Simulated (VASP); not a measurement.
Here is a VASP 6.6.1 calculation.

INCAR

```
SYSTEM = CaB6
PREC = Accurate
ENCUT = 500
EDIFF = 1E-7
ISMEAR = 0
SIGMA = 0.01
LREAL = .False.
LASPH = .True.
NELM = 120
ALGO = Normal
ISIF = 3
LWAVE = .False.
LCHARG = .False.
GGA = PS
IBRION = 2
NSW = 100
EDIFFG = -0.005
GGA_COMPAT = .False.
NELMIN = 4
```

The input KPOINTS:

```
regular mesh
0
Gamma
  10 10 10
  0 0 0
```

Contents of POSCAR:

```
CaB6
1.0
    4.1233247603      0.0000000000      0.0000000000
    0.0000000000      4.1233247603      0.0000000000
    0.0000000000      0.0000000000      4.1233247603
Ca B
1 6
Direct
    0.5000000000      0.5000000000      0.5000000000
    0.0000000000      0.0000000000      0.2986478463
    0.0000000000      0.0000000000      0.7013521537
    0.2986478463      0.0000000000      0.0000000000
    0.7013521537      0.0000000000      0.0000000000
    0.0000000000      0.2986478463      0.0000000000
    0.0000000000      0.7013521537      0.0000000000
```

Potentials or basis: VASP PAW PBE potentials, release 64 (Ca_sv, B).

Launch:

```console
$ cat potpaw_PBE.64/Ca_sv/POTCAR potpaw_PBE.64/B/POTCAR > POTCAR
$ mpirun -np 1 vasp_std > vasp.out
```

Predict the relaxed volume.

10.06 Å³/atom.

Predict the band gap on the k mesh.

0.05 eV.

Estimate the relaxed cell.

a = 4.130 Å, b = 4.130 Å, c = 4.130 Å, α = 90.00°, β = 90.00°, γ = 90.00°.

What does it give for the space group after relaxing (to 0.1 Å)?

Pm-3m (No. 221).

The path:
| step | energy change (eV) | largest force (eV/Å) | pressure (GPa) | volume (Å³) |
| --- | --- | --- | --- | --- |
| 1 | 0.0000 | 0.0153 | 0.69 | 70.10 |
| 2 | -0.0006 | 0.0040 | -0.25 | 70.54 |
| 3 | -0.0007 | 0.0010 | 0.00 | 70.43 |

Caveat: the PAW data sets were made with another functional, which shifts forces and pressure a little. A k mesh can miss the band edges.

Cost: the PBEsol cell relaxation behind this (7 atoms in its input) took 2.3 min on one MPI rank of Intel Xeon (Emerald Rapids). The host was shared with other jobs, which can slow a run.
